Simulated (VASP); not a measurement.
# KAg2Ge2 (I4/mmm) in VASP: single point with PBE

Aim: the single point of KAg2Ge2 with PBE.

Everything below comes from runs of VASP 6.6.1. Logs are shortened: lines on timing, memory, paths and dates and some standing lists are left out, and cuts for length are marked.

## (1) The cell of the first run

Symmetry: I4/mmm, No. 139, tetragonal system. Conventional cell: a = 4.616 Å, b = 4.616 Å, c = 10.774 Å, α = 90.00°, β = 90.00°, γ = 90.00°. Within 3.6 Å of Ge (site symmetry 4mm) lie 1 Ge at 2.59 Å and 4 Ag at 2.70 Å and 4 K at 3.51 Å. Within 3.6 Å of Ag (site symmetry -4m2) lie 4 Ge at 2.70 Å and 4 Ag at 3.26 Å and 4 K at 3.55 Å. Within 4.7 Å of K (site symmetry 4/mmm) lie 10 Ge at 3.51 to 4.09 Å and 8 Ag at 3.55 Å and 4 K at 4.62 Å.

## (2) Single point, PBE

File POSCAR:

```
KAg2Ge2
1.0
    0.0000000000      4.6161270000      0.0000000000
    4.6161270000      0.0000000000      0.0000000000
    2.3080630000      2.3080630000     -5.3871610000
Ge Ag K
2 2 1
Direct
    0.3800000000      0.3800000000      0.2400000000
    0.6200000000      0.6200000000      0.7600000000
    0.7500000000      0.2500000000      0.5000000000
    0.2500000000      0.7500000000      0.5000000000
    0.0000000000      0.0000000000      0.0000000000
```

File INCAR.step1:

```
SYSTEM = KAg2Ge2
PREC = Accurate
ENCUT = 410
EDIFF = 1E-6
ISMEAR = 1
SIGMA = 0.0344
LREAL = .FALSE.
LASPH = .TRUE.
NELM = 120
ALGO = Normal
ISIF = 2
LWAVE = .FALSE.
LCHARG = .TRUE.
LMAXMIX = 4
GGA = PE
NBANDS = 38
GGA_COMPAT = .FALSE.
NEDOS = 2001
LORBIT = 11
```

File KPOINTS.step1:

```
Automatic mesh
0
G
  6 6 6
  0 0 0
```

File INCAR.step2:

```
SYSTEM = KAg2Ge2
PREC = Accurate
ENCUT = 410
EDIFF = 1E-6
ISMEAR = -5
SIGMA = 0.0344
LREAL = .FALSE.
LASPH = .TRUE.
NELM = 120
ALGO = Normal
ISIF = 2
LWAVE = .FALSE.
LCHARG = .FALSE.
LMAXMIX = 4
GGA = PE
LORBIT = 11
NBANDS = 38
NEDOS = 2001
ICHARG = 11
GGA_COMPAT = .FALSE.
```

File KPOINTS.step2:

```
Automatic mesh
0
G
  9 9 9
  0 0 0
```

Potentials or basis: VASP PAW PBE potentials, release 64 (Ge_d, Ag, K_sv).

On the command line:

```sh
cat potpaw_PBE.64/Ge_d/POTCAR potpaw_PBE.64/Ag/POTCAR potpaw_PBE.64/K_sv/POTCAR > POTCAR
cp INCAR.step1 INCAR
cp KPOINTS.step1 KPOINTS
mpirun -np 1 vasp_std > vasp.out
cp INCAR.step2 INCAR
cp KPOINTS.step2 KPOINTS
mpirun -np 1 vasp_std > vasp.out
```

OUTCAR:

```text
SYSTEM = KAg2Ge2
   PREC = Accurate
   ENCUT = 410
   EDIFF = 1E-6
   ISMEAR = -5
   LREAL = .FALSE.
   LASPH = .TRUE.
   NELM = 120
   ISIF = 2
   GGA = PE
   LORBIT = 11
   ICHARG = 11

 ion  position               nearest neighbor table
   1  0.380  0.380  0.240-   2 2.59   3 2.70   4 2.70   4 2.70   3 2.70
   2  0.620  0.620  0.760-   1 2.59   3 2.70   4 2.70   3 2.70   4 2.70
   3  0.750  0.250  0.500-   1 2.70   2 2.70   1 2.70   2 2.70   4 3.26   4 3.26   4 3.26   4 3.26
                             5 3.55   5 3.55   5 3.55   5 3.55
   4  0.250  0.750  0.500-   1 2.70   2 2.70   1 2.70   2 2.70   3 3.26   3 3.26   3 3.26   3 3.26
                             5 3.55   5 3.55   5 3.55   5 3.55
   5  0.000  0.000  0.000-   3 3.55   4 3.55   3 3.55   4 3.55   3 3.55   4 3.55   3 3.55   4 3.55

  LATTYP: Found a body centered tetragonal cell.
 ALAT       =     4.6161270000
 C/A-ratio  =     2.3340609996

  Lattice vectors:

 A1 = (  -2.3080630000,   2.3080640000,   5.3871610000)
 A2 = (   2.3080640000,  -2.3080630000,   5.3871610000)
 A3 = (   2.3080630000,   2.3080630000,  -5.3871610000)

Analysis of symmetry for initial positions (statically):
=====================================================================
 Subroutine PRICEL returns:
 Original cell was already a primitive cell.

 Routine SETGRP: Setting up the symmetry group for a
 body centered tetragonal supercell.

 Subroutine GETGRP returns: Found 16 space group operations
 (whereof 16 operations were pure point group operations)
 out of a pool of 16 trial point group operations.

The static configuration has the point symmetry D_4h.

Analysis of symmetry for dynamics (positions and initial velocities):
=====================================================================
 Subroutine PRICEL returns:
 Original cell was already a primitive cell.

 Routine SETGRP: Setting up the symmetry group for a
 body centered tetragonal supercell.

 Subroutine GETGRP returns: Found 16 space group operations
 (whereof 16 operations were pure point group operations)
 out of a pool of 16 trial point group operations.

The dynamic configuration has the point symmetry D_4h.

 Subroutine INISYM returns: Found 16 space group operations
 (whereof 16 operations are pure point group operations),
 and found     1 'primitive' translations

----------------------------------------------------------------------------------------

                                     Primitive cell

  volume of cell :     114.7930

  direct lattice vectors                    reciprocal lattice vectors
     0.000000000  4.616127000  0.000000000     0.000000000  0.216631821  0.092813245
     4.616127000  0.000000000  0.000000000     0.216631821  0.000000000  0.092813245
     2.308063000  2.308063000 -5.387161000     0.000000000  0.000000000 -0.185626529

  length of vectors
     4.616127000  4.616127000  6.298873968     0.235676992  0.235676992  0.185626529

  position of ions in fractional coordinates (direct lattice)
     0.380000000  0.380000000  0.240000000
     0.620000000  0.620000000  0.760000000
     0.750000000  0.250000000  0.500000000
     0.250000000  0.750000000  0.500000000
     0.000000000  0.000000000  0.000000000

  ion indices of the primitive-cell ions
   primitive index   ion index
                 1           1
                 2           2
                 3           3
                 4           4
                 5           5

----------------------------------------------------------------------------------------

 KPOINTS: Automatic mesh

Automatic generation of k-mesh.
 Grid dimensions read from file:
 generate k-points for:    9    9    9

 Generating k-lattice:

  Cartesian coordinates                     Fractional coordinates (reciprocal lattice)
     0.000000000  0.024070202  0.010312583     0.111111111  0.000000000 -0.000000000
     0.024070202  0.000000000  0.010312583     0.000000000  0.111111111 -0.000000000
     0.000000000  0.000000000 -0.020625170     0.000000000  0.000000000  0.111111111

  Length of vectors
     0.026186332  0.026186332  0.020625170

  Shift w.r.t. Gamma in fractional coordinates (k-lattice)
     0.000000000  0.000000000  0.000000000

 TETIRR: Found   2011 inequivalent tetrahedra from     4374

 Subroutine IBZKPT returns following result:
 ===========================================

 Found     75 irreducible k-points:

 Following reciprocal coordinates:
            Coordinates               Weight
  0.000000  0.000000  0.000000      1.000000
  0.111111  0.000000 -0.000000      8.000000
  0.222222  0.000000  0.000000      8.000000
  0.333333  0.000000  0.000000      8.000000
  0.444444  0.000000  0.000000      8.000000
  0.111111  0.111111 -0.000000      8.000000
[... 16 lines left out ...]
 -0.333333  0.333333  0.000000      4.000000
  0.444444  0.444444  0.000000      8.000000
 [... further k-points ...]
   k-points           NKPTS =     75   k-points in BZ     NKDIM =     75   number of bands    NBANDS=     38
   number of dos      NEDOS =   2001   number of ions     NIONS =      5
   total plane-waves  NPLWV =  37800
   dimension x,y,z NGX =    30 NGY =   30 NGZ =   42
   dimension x,y,z NGXF=    60 NGYF=   60 NGZF=   84
   ions per type =               2   2   1
   NGX,Y,Z   is equivalent  to a cutoff of  10.80, 10.80, 11.09 a.u.
   NGXF,Y,Z  is equivalent  to a cutoff of  21.61, 21.61, 22.17 a.u.
 SYSTEM =  KAg2Ge2
   PREC   = accura    normal or accurate (medium, high low for compatibility)
   ISTART =      0    job   : 0-new  1-cont  2-samecut
   ICHARG =     11    charge: 1-file 2-atom 10-const
   ISPIN  =      1    spin polarized calculation?
   LNONCOLLINEAR =      F non collinear calculations
   LSORBIT =      F    spin-orbit coupling
   LASPH  =      T    aspherical Exc in radial PAW
   ENCUT  =  410.0 eV  30.13 Ry    5.49 a.u.   7.62  7.62 10.40*2*pi/ulx,y,z
   NELM   =    120;   NELMIN=  2; NELMDL=  0     # of ELM steps
   EDIFF  = 0.1E-05   stopping-criterion for ELM
   LREAL  =      F    real-space projection
   EDIFFG = 0.1E-04   stopping-criterion for IOM
   NSW    =      0    number of steps for IOM
   IBRION =     -1    ionic relax: 0-MD 1-quasi-New 2-CG
   NFREE  =      0    steps in history (QN), initial steepest desc. (CG)
   ISIF   =      2    stress and relaxation
   ISYM   =      2    0-nonsym 1-usesym 2-fastsym
   POTIM  = 0.5000    time-step for ionic-motion
   TEBEG  =    0.0;   TEEND  =   0.0 temperature during run
   PSTRESS=    0.0 pullay stress
   NELECT =      59.0000    total number of electrons
   NUPDOWN=      -1.0000    fix difference up-down
   EMIN   =  10.00;   EMAX   =-10.00  energy-range for DOS
   EFERMI =   0.00;   METHOD = LEGACY
   ISMEAR =    -5;   SIGMA  =   0.03  broadening in eV -4-tet -1-fermi 0-gaus
   EFERMI_NEDOS =   21; number of points for ismear=-14 and -15
   IALGO  =     38    algorithm
   IMIX   =      4    mixing-type and parameters
     AMIX     =   0.40;   BMIX     =  1.00
     AMIX_MAG =   1.60;   BMIX_MAG =  1.00
  volume/ion in A,a.u.               =      22.96       154.93
  Fermi-wavevector in a.u.,A,eV,Ry     =   1.311355  2.478102 23.397293  1.719653
  Thomas-Fermi vector in A             =   2.441822
   LORBIT       =     11    0 simple, 1 ext, 2 COOP (PROOUT), +10 PAW based schemes
   GGA     = PE    functional components
   LHFCALC =     F    Hartree Fock is set to
   AEXX    =    0.0000 exact exchange contribution
   IVDW    =     0    specifies the selected vdW correction
   LEPSILON=     F    determine dielectric tensor
   LRPA    =     F    only Hartree local field effects (RPA)
 non-spin polarized calculation
 Fermi weights with tetrahedron method with Bloechl corrections
  energy-cutoff  :      410.00
  volume of cell :      114.79
 maximum number of plane-waves:      2181

 number of electron      59.0000023 magnetization

 Free energy of the ion-electron system (eV)
  ---------------------------------------------------
  ext. energy  EPLUGINS =         0.00000000
  ---------------------------------------------------
  free energy    TOTEN  =       -15.55338714 eV

  energy without entropy =      -15.55338714  energy(sigma->0) =      -15.55338714

 E-fermi :   4.4117     XC(G=0): -10.0477

 val. band max:        4.4610835331   @ k =   0.4444   0.0000   0.0000
 cond. band min:       4.2768314574   @ k =  -0.2222   0.2222   0.0000
 fundamental gap:     -0.1842520757
 Fermi energy:         4.4117429913

 k-point     1 :       0.0000    0.0000    0.0000
  band No.  band energies     occupation
      1     -25.6103      2.00000
      2     -19.9701      2.00000
      3     -19.9139      2.00000
      4     -19.9139      2.00000
      5     -19.8790      2.00000
      6     -19.8730      2.00000
[... 30 lines left out ...]
     37      11.2203      0.00000
     38      11.7697      0.00000

 k-point     2 :       0.1111    0.0000   -0.0000
  band No.  band energies     occupation
      1     -25.6101      2.00000
      2     -19.9699      2.00000
      3     -19.9143      2.00000
      4     -19.9141      2.00000
      5     -19.8789      2.00000
      6     -19.8729      2.00000
[... 30 lines left out ...]
     37      10.9608      0.00000
     38      11.6069      0.00000
[... 859 lines left out ...]
     37      11.4362      0.00000
     38      11.8425      0.00000

 k-point    24 :       0.4444    0.4444    0.0000
  band No.  band energies     occupation
      1     -25.6060      2.00000
      2     -19.9696      2.00000
      3     -19.9164      2.00000
      4     -19.9148      2.00000
      5     -19.8779      2.00000
      6     -19.8713      2.00000
[... 30 lines left out ...]
     37      12.1108      0.00000
     38      12.3366      0.00000

 [... further k-points ...]

------------------------ aborting loop because EDIFF is reached ----------------------------------------

  FORCE on cell =-STRESS in cart. coord.  units (eV):
  Direction    XX          YY          ZZ          XY          YZ          ZX
  --------------------------------------------------------------------------------------
  -------------------------------------------------------------------------------------
  Total        0.7908805      0.7908805     -1.0620105     -0.0000000     -0.0000001     -0.0000001
  in kB       11.0383961     11.0383961    -14.8225846     -0.0000000     -0.0000014     -0.0000014
  external PRESSURE =       2.4180692 kB  Pullay stress =       0.0000000 kB

 VOLUME and BASIS-vectors are now :
 -----------------------------------------------------------------------------
  energy-cutoff  :      410.00
  volume of cell :      114.79
      direct lattice vectors                 reciprocal lattice vectors
     0.000000000  4.616127000  0.000000000     0.000000000  0.216631821  0.092813245
     4.616127000  0.000000000  0.000000000     0.216631821  0.000000000  0.092813245
     2.308063000  2.308063000 -5.387161000     0.000000000  0.000000000 -0.185626529

 POSITION                                       TOTAL-FORCE (eV/Angst)
 -----------------------------------------------------------------------------------
      2.30806      2.30806     -1.29292         0.000000      0.000000      0.107329
      4.61613      4.61613     -4.09424        -0.000000     -0.000000     -0.107329
      2.30806      4.61613     -2.69358         0.000000      0.000000     -0.000000
      4.61613      2.30806     -2.69358        -0.000000     -0.000000      0.000000
      0.00000      0.00000      0.00000        -0.000000      0.000000     -0.000000
 -----------------------------------------------------------------------------------
    total drift:                               -0.000000     -0.000000      0.000000

  FREE ENERGIE OF THE ION-ELECTRON SYSTEM (eV)
  ---------------------------------------------------
  free  energy   TOTEN  =       -15.5533871352 eV

  energy  without entropy=      -15.5533871352  energy(sigma->0) =      -15.55338714

 total charge

# of ion       s       p       d       tot
------------------------------------------
    1        1.179   1.068  10.001  12.248
    2        1.179   1.068  10.001  12.248
    3        0.444   0.294   9.120   9.858
    4        0.444   0.294   9.120   9.858
    5        1.966   5.583   0.041   7.589
--------------------------------------------------
tot          5.212   8.307  38.282  51.800
```

Run time: 4.5 min. Hardware: 1 thread of Intel Xeon 8481C, shared host; peak memory 0.33 GiB.

What came out:

```yaml
Valence_electrons_inside_the_program's_atomic_spheres: Ge 12.25; Ag 9.86; K 7.59
```
